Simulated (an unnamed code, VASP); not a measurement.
## Two plane-wave programs on AlPt

```xyz
8
Lattice="4.8789 0.0000 0.0000 0.0000 4.8789 0.0000 0.0000 0.0000 4.8789" Properties=species:S:1:pos:R:3 pbc="T T T"
Pt    4.0909    3.2241    1.6861
Pt    3.1602    1.6765    4.0871
Pt    1.7028    4.1406    3.1659
Pt    0.7620    0.7037    0.7475
Al    0.7458    1.7101    3.1901
Al    1.6581    3.2027    0.7988
Al    3.1803    0.7666    1.6671
Al    4.1456    4.1239    4.1026
```

Change from the starting cell: atoms moved at random, drawn with an rms of 0.05 Å.

Alike in both runs: task single point; functional PBEsol; k mesh 6 × 6 × 6; occupations fermi-dirac, width 0.05 eV; no spin polarisation.

```csv
,VASP,unnamed code
version,VASP 6.6.1,unnamed code
potentials or method,"VASP PAW PBE potentials, release 64 (Pt, Al)",unnamed-code PAW
plane-wave cutoff (eV),520,420
valence electrons in the cell,52,84
```

The unnamed code gave:

* gap on the k mesh at the Fermi level (eV): none
* pressure (GPa): -0.9
* traceless stress, the component that is largest in VASP (GPa): 0.46
* rms of the force components (eV/Å): 0.262

Estimate VASP's values.

gap on the k mesh at the Fermi level (eV): none; pressure (GPa): -1.0; traceless stress, the component that is largest in VASP (GPa): 0.46; rms of the force components (eV/Å): 0.263.

VASP's potentials were made for PBE, not for PBEsol. Atom by atom the forces differ by 0.003 eV/Å (rms over components). A gap of «none» marks a metal or a gap that the smearing closes. VASP's potentials hold 52 valence electrons a cell and the unnamed code's 84, so a difference there can come from the potentials and not from the codes.

Spin-orbit coupling is off throughout.

Cost of the runs:

- unnamed code: 17 s of wall time on 4 threads of an AMD EPYC 7R43 (Zen 3), started by `dft run input.yaml --threads 4 --pin off --max-ram 11264MiB --backend cpu --events-out ev --progress --plain --runs-dir out`.

Each run was timed once on a host shared with other jobs, which can slow it. A run may also have computed things that aren't shown. The unnamed code was a development build. These times show the scale of the cost.
